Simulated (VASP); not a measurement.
# Hf3H4 (R-3m) in VASP: single point with PBE

Aim: the single point of Hf3H4 with PBE.

Program: VASP 6.6.1. These are calculated values, not measurements. Logs are shortened: lines on timing, memory, paths and dates and some standing lists are left out, and cuts for length are marked.

### Step 1. The cell of the first run

Symmetry: R-3m, No. 166, trigonal system. The conventional cell has a = 3.279 Å, b = 3.279 Å, c = 24.882 Å, α = 90.00°, β = 90.00°, γ = 120.00°. Within 2.7 Å of Hf (site symmetry 3m) lie 5 H at 2.03 to 2.06 Å. Hf (site symmetry -3m) has 6 H at 2.01 Å within 2.7 Å. Within 2.7 Å of H (site symmetry 3m) lie 4 Hf at 2.05 to 2.06 Å and 3 H at 2.26 Å. H (site symmetry 3m) has 4 Hf at 2.01 to 2.03 Å and 3 H at 2.34 Å within 2.7 Å.

The cell was generated, and may not be a known phase.

### Step 2. Single point, PBE

File INCAR:

```
PREC = Accurate
ENCUT = 500
EDIFF = 1E-6
ISMEAR = 0
SIGMA = 0.1
LREAL = F
LASPH = T
NELM = 120
ALGO = Normal
ISIF = 2
LWAVE = F
LCHARG = T
GGA = PE
LELF = T
LVHAR = T
NBANDS = 26
GGA_COMPAT = F
```

File KPOINTS:

```
regular mesh
0
Gamma
  6 6 6
```

File POSCAR:

```
Hf3H4
1.0
    1.6393613057      0.9464856911      8.2940328246
   -1.6393613057      0.9464856911      8.2940328246
    0.0000000000     -1.8929713823      8.2940328246
Hf H
3 4
Direct
    0.7757826806      0.7757826806      0.7757826806
    0.2242173194      0.2242173194      0.2242173194
    0.0000000000      0.0000000000      0.0000000000
    0.8582172213      0.8582172213      0.8582172213
    0.1417827787      0.1417827787      0.1417827787
    0.6941727999      0.6941727999      0.6941727999
    0.3058272001      0.3058272001      0.3058272001
```

Potentials or basis: VASP PAW PBE potentials, release 64 (Hf_pv, H).

On the command line:

```console
$ cat potpaw_PBE.64/Hf_pv/POTCAR potpaw_PBE.64/H/POTCAR > POTCAR
$ mpirun -np 1 vasp_std > vasp.out
```

OUTCAR:

```text
PREC = Accurate
   ENCUT = 500
   EDIFF = 1E-6
   ISMEAR = 0
   LREAL = F
   LASPH = T
   NELM = 120
   ISIF = 2
   GGA = PE

 ion  position               nearest neighbor table
   1  0.776  0.776  0.776-   6 2.03   4 2.05   5 2.06   5 2.06   5 2.06   3 3.31   3 3.31   3 3.31
                             2 3.43   2 3.43   2 3.43
   2  0.224  0.224  0.224-   7 2.03   5 2.05   4 2.06   4 2.06   4 2.06   3 3.31   3 3.31   3 3.31
                             1 3.43   1 3.43   1 3.43
   3  0.000  0.000  0.000-   6 2.01   7 2.01   6 2.01   6 2.01   7 2.01   7 2.01   2 3.31   1 3.31
                             2 3.31   1 3.31   2 3.31   1 3.31
   4  0.858  0.858  0.858-   1 2.05   2 2.06   2 2.06   2 2.06
   5  0.142  0.142  0.142-   2 2.05   1 2.06   1 2.06   1 2.06
   6  0.694  0.694  0.694-   3 2.01   3 2.01   3 2.01   1 2.03
   7  0.306  0.306  0.306-   3 2.01   3 2.01   3 2.01   2 2.03

  LATTYP: Found a trigonal (rhomboedric) cell.
 ALAT       =     8.5073098656
 COS(alpha) =     0.9257331759

  Lattice vectors:

 A1 = (   1.6393613057,   0.9464856911,   8.2940328246)
 A2 = (  -1.6393613057,   0.9464856911,   8.2940328246)
 A3 = (   0.0000000000,  -1.8929713823,   8.2940328246)

Analysis of symmetry for initial positions (statically):
=====================================================================
 Subroutine PRICEL returns:
 Original cell was already a primitive cell.

 Routine SETGRP: Setting up the symmetry group for a
 trigonal (rhombohedral) supercell.

 Subroutine GETGRP returns: Found 12 space group operations
 (whereof 12 operations were pure point group operations)
 out of a pool of 12 trial point group operations.

The static configuration has the point symmetry D_3d.

Analysis of symmetry for dynamics (positions and initial velocities):
=====================================================================
 Subroutine PRICEL returns:
 Original cell was already a primitive cell.

 Routine SETGRP: Setting up the symmetry group for a
 trigonal (rhombohedral) supercell.

 Subroutine GETGRP returns: Found 12 space group operations
 (whereof 12 operations were pure point group operations)
 out of a pool of 12 trial point group operations.

The dynamic configuration has the point symmetry D_3d.

 Subroutine INISYM returns: Found 12 space group operations
 (whereof 12 operations are pure point group operations),
 and found     1 'primitive' translations

----------------------------------------------------------------------------------------

                                     Primitive cell

  volume of cell :      77.2157

  direct lattice vectors                    reciprocal lattice vectors
     1.639361306  0.946485691  8.294032825     0.304996829  0.176090001  0.040189536
    -1.639361306  0.946485691  8.294032825    -0.304996829  0.176090001  0.040189536
     0.000000000 -1.892971382  8.294032825     0.000000000 -0.352180003  0.040189536

  length of vectors
     8.507309866  8.507309866  8.507309866     0.354465729  0.354465729  0.354465729

  position of ions in fractional coordinates (direct lattice)
     0.775782681  0.775782681  0.775782681
     0.224217319  0.224217319  0.224217319
     0.000000000  0.000000000  0.000000000
     0.858217221  0.858217221  0.858217221
     0.141782779  0.141782779  0.141782779
     0.694172800  0.694172800  0.694172800
     0.305827200  0.305827200  0.305827200

  ion indices of the primitive-cell ions
   primitive index   ion index
                 1           1
                 2           2
                 3           3
                 4           4
                 5           5
                 6           6
                 7           7

----------------------------------------------------------------------------------------

 KPOINTS: regular mesh

Automatic generation of k-mesh.
 Grid dimensions read from file:
 generate k-points for:    6    6    6

 Generating k-lattice:

  Cartesian coordinates                     Fractional coordinates (reciprocal lattice)
     0.050832805  0.029348334  0.006698256     0.166666667  0.000000000  0.000000000
    -0.050832805  0.029348334  0.006698256     0.000000000  0.166666667  0.000000000
     0.000000000 -0.058696667  0.006698256     0.000000000  0.000000000  0.166666667

  Length of vectors
     0.059077622  0.059077622  0.059077622

  Shift w.r.t. Gamma in fractional coordinates (k-lattice)
     0.000000000  0.000000000  0.000000000

 Subroutine IBZKPT returns following result:
 ===========================================

 Found     32 irreducible k-points:

 Following reciprocal coordinates:
            Coordinates               Weight
  0.000000  0.000000  0.000000      1.000000
  0.166667  0.000000 -0.000000      6.000000
  0.333333  0.000000 -0.000000      6.000000
  0.500000  0.000000 -0.000000      3.000000
  0.166667  0.166667 -0.000000      6.000000
  0.333333  0.166667 -0.000000     12.000000
[... 16 lines left out ...]
  0.500000  0.500000  0.166667      6.000000
 -0.333333  0.500000  0.166667     12.000000
 [... further k-points ...]
   k-points           NKPTS =     32   k-points in BZ     NKDIM =     32   number of bands    NBANDS=     26
   number of dos      NEDOS =    301   number of ions     NIONS =      7
   total plane-waves  NPLWV = 262144
   dimension x,y,z NGX =    64 NGY =   64 NGZ =   64
   dimension x,y,z NGXF=   128 NGYF=  128 NGZF=  128
   ions per type =               3   4
   NGX,Y,Z   is equivalent  to a cutoff of  12.51, 12.51, 12.51 a.u.
   NGXF,Y,Z  is equivalent  to a cutoff of  25.01, 25.01, 25.01 a.u.
 SYSTEM =  unknown system
   PREC   = accura    normal or accurate (medium, high low for compatibility)
   ISTART =      0    job   : 0-new  1-cont  2-samecut
   ICHARG =      2    charge: 1-file 2-atom 10-const
   ISPIN  =      1    spin polarized calculation?
   LNONCOLLINEAR =      F non collinear calculations
   LSORBIT =      F    spin-orbit coupling
   LASPH  =      T    aspherical Exc in radial PAW
   ENCUT  =  500.0 eV  36.75 Ry    6.06 a.u.  15.51 15.51 15.51*2*pi/ulx,y,z
   NELM   =    120;   NELMIN=  2; NELMDL= -5     # of ELM steps
   EDIFF  = 0.1E-05   stopping-criterion for ELM
   LREAL  =      F    real-space projection
   EDIFFG = 0.1E-04   stopping-criterion for IOM
   NSW    =      0    number of steps for IOM
   IBRION =     -1    ionic relax: 0-MD 1-quasi-New 2-CG
   NFREE  =      0    steps in history (QN), initial steepest desc. (CG)
   ISIF   =      2    stress and relaxation
   ISYM   =      2    0-nonsym 1-usesym 2-fastsym
   POTIM  = 0.5000    time-step for ionic-motion
   TEBEG  =    0.0;   TEEND  =   0.0 temperature during run
   PSTRESS=    0.0 pullay stress
   NELECT =      34.0000    total number of electrons
   NUPDOWN=      -1.0000    fix difference up-down
   EMIN   =  10.00;   EMAX   =-10.00  energy-range for DOS
   EFERMI =   0.00;   METHOD = LEGACY
   ISMEAR =     0;   SIGMA  =   0.10  broadening in eV -4-tet -1-fermi 0-gaus
   EFERMI_NEDOS =   21; number of points for ismear=-14 and -15
   IALGO  =     38    algorithm
   IMIX   =      4    mixing-type and parameters
     AMIX     =   0.40;   BMIX     =  1.00
     AMIX_MAG =   1.60;   BMIX_MAG =  1.00
  volume/ion in A,a.u.               =      11.03        74.44
  Fermi-wavevector in a.u.,A,eV,Ry     =   1.245468  2.353593 21.105227  1.551190
  Thomas-Fermi vector in A             =   2.379689
   LORBIT       =      0    0 simple, 1 ext, 2 COOP (PROOUT), +10 PAW based schemes
   GGA     = PE    functional components
   LHFCALC =     F    Hartree Fock is set to
   AEXX    =    0.0000 exact exchange contribution
   IVDW    =     0    specifies the selected vdW correction
   LEPSILON=     F    determine dielectric tensor
   LRPA    =     F    only Hartree local field effects (RPA)
 non-spin polarized calculation
 Gauss-broadening in eV      SIGMA  =   0.10
  energy-cutoff  :      500.00
  volume of cell :       77.22
 maximum number of plane-waves:      1988
 NGX is ok and might be reduce to    64

 number of electron      34.0000001 magnetization

 Free energy of the ion-electron system (eV)
  ---------------------------------------------------
  ext. energy  EPLUGINS =         0.00000000
  ---------------------------------------------------
  free energy    TOTEN  =       -45.88389282 eV

  energy without entropy =      -45.85904039  energy(sigma->0) =      -45.87146660

 E-fermi :   4.8321     XC(G=0): -11.2384

 val. band max:        4.8149652753   @ k =   0.5000   0.3333   0.1667
 cond. band min:       4.8372415198   @ k =   0.3333   0.3333   0.3333
 fundamental gap:      0.0222762446
 Fermi energy:         4.8320648407

 k-point     1 :       0.0000    0.0000    0.0000
  band No.  band energies     occupation
      1     -26.3297      2.00000
      2     -26.2819      2.00000
      3     -26.1658      2.00000
      4     -26.1658      2.00000
      5     -25.8994      2.00000
      6     -25.7806      2.00000
[... 18 lines left out ...]
     25       8.7174      0.00000
     26       8.7174      0.00000

 k-point     2 :       0.1667    0.0000   -0.0000
  band No.  band energies     occupation
      1     -26.3456      2.00000
      2     -26.3051      2.00000
      3     -26.2044      2.00000
      4     -26.1952      2.00000
      5     -25.9187      2.00000
      6     -25.8863      2.00000
[... 18 lines left out ...]
     25       8.8117      0.00000
     26       9.1904      0.00000

 k-point     3 :       0.3333    0.0000   -0.0000
  band No.  band energies     occupation
      1     -26.5888      2.00000
      2     -26.2716      2.00000
      3     -26.2533      2.00000
      4     -26.2036      2.00000
      5     -26.0756      2.00000
      6     -26.0445      2.00000
[... 572 lines left out ...]
 k-point    23 :       0.5000    0.5000    0.1667
  band No.  band energies     occupation
      1     -26.5902      2.00000
      2     -26.2624      2.00000
      3     -26.2535      2.00000
      4     -26.1778      2.00000
      5     -26.1431      2.00000
      6     -26.0113      2.00000
[... 18 lines left out ...]
     25       8.8548      0.00000
     26       9.8156      0.00000

 k-point    24 :      -0.3333    0.5000    0.1667
  band No.  band energies     occupation
      1     -26.6461      2.00000
      2     -26.3671      2.00000
      3     -26.2331      2.00000
      4     -26.1923      2.00000
      5     -26.1673      2.00000
      6     -26.0280      2.00000
[... 18 lines left out ...]
     25      10.0758      0.00000
     26      10.3608      0.00000

 [... further k-points ...]

------------------------ aborting loop because EDIFF is reached ----------------------------------------

  FORCE on cell =-STRESS in cart. coord.  units (eV):
  Direction    XX          YY          ZZ          XY          YZ          ZX
  --------------------------------------------------------------------------------------
  -------------------------------------------------------------------------------------
  Total       -0.3271690     -0.3271690     -0.7945713      0.0000000      0.0000000      0.0000000
  in kB       -6.7885503     -6.7885503    -16.4868520      0.0000000      0.0000000      0.0000000
  external PRESSURE =     -10.0213175 kB  Pullay stress =       0.0000000 kB

 VOLUME and BASIS-vectors are now :
 -----------------------------------------------------------------------------
  energy-cutoff  :      500.00
  volume of cell :       77.22
      direct lattice vectors                 reciprocal lattice vectors
     1.639361306  0.946485691  8.294032825     0.304996829  0.176090001  0.040189536
    -1.639361306  0.946485691  8.294032825    -0.304996829  0.176090001  0.040189536
     0.000000000 -1.892971382  8.294032825     0.000000000 -0.352180003  0.040189536

 POSITION                                       TOTAL-FORCE (eV/Angst)
 -----------------------------------------------------------------------------------
      0.00000     -0.00000     19.30310         0.000000      0.000000     -0.072144
      0.00000     -0.00000      5.57900         0.000000     -0.000000      0.072144
      0.00000      0.00000      0.00000         0.000000      0.000000      0.000000
      0.00000     -0.00000     21.35425         0.000000      0.000000     -0.033973
      0.00000     -0.00000      3.52785         0.000000     -0.000000      0.033973
      0.00000     -0.00000     17.27248         0.000000      0.000000     -0.020507
      0.00000     -0.00000      7.60962         0.000000     -0.000000      0.020507
 -----------------------------------------------------------------------------------
    total drift:                                0.000000     -0.000000      0.000000

  FREE ENERGIE OF THE ION-ELECTRON SYSTEM (eV)
  ---------------------------------------------------
  free  energy   TOTEN  =       -45.8838928171 eV

  energy  without entropy=      -45.8590403856  energy(sigma->0) =      -45.87146660
```

Wall time 7.5 min (1 thread of Intel Xeon 8481C, shared host); peak memory 0.55 GiB.

Results:

| Property | Result |
| --- | --- |
| Free energy | -45.8839 eV |
| Pressure | -1.0 GPa |
| Largest force | 0.072 eV/Å |
| Band gap on the k mesh | zero (bands 17 and 18 overlap by 0.86 eV) |

Forces in eV/Å, atoms in the order of the input:
```
Hf   0.000  0.000 -0.072
Hf   0.000  0.000  0.072
Hf   0.000  0.000  0.000
H    0.000  0.000 -0.034
H    0.000  0.000  0.034
H    0.000  0.000 -0.021
H    0.000  0.000  0.021
```

Caveat: the k points lie up to 0.37 Å⁻¹ apart, too coarse for converged energies and pressures of a metal; spin-orbit coupling is left out, which moves the levels of the heavy elements.

The gap in the log of VASP goes by the Fermi energy; the results here count the filled bands.